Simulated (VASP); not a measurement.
Here is a VASP 6.6.1 calculation.

Contents of INCAR:

```
PREC = Accurate
ENCUT = 600
EDIFF = 1E-6
ISMEAR = 0
SIGMA = 0.15
LREAL = F
LASPH = T
NELM = 200
ALGO = Normal
ISIF = 2
LWAVE = F
LCHARG = T
GGA = PE
LELF = T
LVHAR = T
NBANDS = 33
GGA_COMPAT = F
LMAXMIX = 6
```

Contents of KPOINTS:

```
regular mesh
0
Gamma
  4 4 2
```

POSCAR

```
HoAuF4
1.0
    3.8746465241      0.0000000000      0.0000000000
   -1.9373232620      3.3555423206      0.0000000000
    0.0000000000      0.0000000000      5.9639042034
Ho Au F
1 1 4
Direct
    0.0000000000      0.0000000000      0.0000000000
    0.0000000000      0.0000000000      0.5000000000
    0.3333333333      0.6666666667      0.7963176637
    0.3333333333      0.6666666667      0.2036823363
    0.6666666667      0.3333333333      0.7963176637
    0.6666666667      0.3333333333      0.2036823363
```

Potentials or basis: VASP PAW PBE potentials, release 64 (Ho_3, Au, F), 4f in core.

Command:

```bash
$ cat potpaw_PBE.64/Ho_3/POTCAR potpaw_PBE.64/Au/POTCAR potpaw_PBE.64/F/POTCAR > POTCAR
$ mpirun -np 1 vasp_std > vasp.out
```

Q: Predict the band gap on the k mesh.

A: 0.41 eV (least direct gap 0.58 eV).

Q: Predict the largest force.

A: 0.009 eV/Å.

Q: What does it give for the pressure?

A: -0.3 GPa.

Forces on the atoms (eV/Å):
```
Ho   0.000  0.000  0.000
Au   0.000  0.000  0.000
F    0.000  0.000 -0.009
F    0.000  0.000  0.009
F    0.000  0.000 -0.009
F    0.000  0.000  0.009
```

Caveat: the k points lie up to 0.53 Å⁻¹ apart; spin-orbit coupling is left out, which moves the levels of the heavy elements; the 4f electrons are frozen in the core, so they carry no moment and show no levels. A k mesh can miss the band edges.

The PBE single point behind this (6 atoms in its input) took 37 s (wall time) on one MPI rank of Intel Xeon Platinum 8259CL (Skylake/Cascade Lake). The host was shared with other jobs.
